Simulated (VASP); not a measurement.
The system is AlGaAs2.

```
CELL_PARAMETERS angstrom
4.01551 0.00000 0.00000
0.00000 4.01551 0.00000
0.00000 0.00000 5.66230
ATOMIC_POSITIONS crystal
Al 0.00000 0.00000 0.00000
As 0.00000 0.50000 0.24927
As 0.50000 0.00000 0.75073
Ga 0.50000 0.50000 0.50000
```

Base run:

```yaml
Program: VASP 6.6.1
Functional: PBEsol
Potentials_or_basis: VASP PAW PBE potentials, release 64 (Al, As, Ga_d)
Cutoff: 500 eV
k_mesh: 4 × 4 × 4
Occupations: gaussian, width 0.05 eV
Spin: no spin polarisation
```

Its results: band gap on the k mesh 0.99 eV; pressure 0.1 GPa; largest force 0.029 eV/Å.

Task: After a change of settings the same cell gave: band gap on the k mesh 1.45 eV (least direct gap 1.53 eV); pressure 0.1 GPa; largest force 0.028 eV/Å. Which change was it?
A. k mesh from 4 × 4 × 4 to 5 × 5 × 5; occupations from gaussian, width 0.05 eV to gaussian, width 0.01 eV
B. occupations from gaussian, width 0.05 eV to gaussian, width 0.01 eV; dispersion from none to D3(BJ)
C. functional from PBEsol to r2SCAN; cutoff from 500 eV to 550 eV; occupations from gaussian, width 0.05 eV to gaussian, width 0.01 eV

Result: C.

Caveats: the PAW data sets were made with another functional, which shifts forces and pressure a little.

Wall times with 4 atoms in the input: PBEsol single point (2 runs), 26 to 56 s each; PBEsol+D3(BJ) single point, 55 s; r2SCAN single point, 1.8 min. They ran on one MPI rank of Intel Xeon (Emerald Rapids) or Intel Xeon 8481C. Launch command: `mpirun -np 1 vasp_std > vasp.out`. Each time covers all that its run computed. The hosts were shared, so the times are rough.
